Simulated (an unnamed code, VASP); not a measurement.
**C: VASP beside the unnamed code**

```
C
1.0
     2.23228    0.00000    0.00000
     0.00000    2.23228    0.00000
     0.00000    0.00000    2.23228
C
1
Direct
  0.00000 0.00000 0.00000
```

Alike in both runs: task relaxation of cell and atoms; functional PBE; k mesh 15 × 15 × 15; occupations fermi-dirac, width 0.03 eV; no spin polarisation.

|  | VASP | unnamed code |
| --- | --- | --- |
| version | VASP 6.6.1 | unnamed code |
| potentials or method | VASP PAW PBE potentials, release 64 (C) | PAW with the unnamed code's default frozen-core files, scalar-relativistic |
| plane-wave cutoff (eV) | 600 | 420 |
| valence electrons in the cell | 4 | 4 |

|  | VASP | unnamed code | unnamed code less VASP |
| --- | --- | --- | --- |
| relaxed volume (Å³/atom) | 5.60 | 5.60 | +0.002 |
| relaxed cell length with the largest relative difference (Å) | 1.775 | 1.776 | +0.0002 |

Noted on VASP's run: the volume moved by over 15 %.

Time and hardware:

- unnamed code: 11 s of wall time on 1 thread of an Intel Xeon Platinum 8488C (Sapphire Rapids), started by `dft run input.yaml --threads 1 --pin off --max-ram 2048MiB --backend cpu --events-out ev --progress --plain --runs-dir out`.

Each time is that of a single run on a shared host, so it is rough. The unnamed code's time covers its whole relaxation, of 10 steps. The unnamed code was a development build. These times show the scale of the cost.
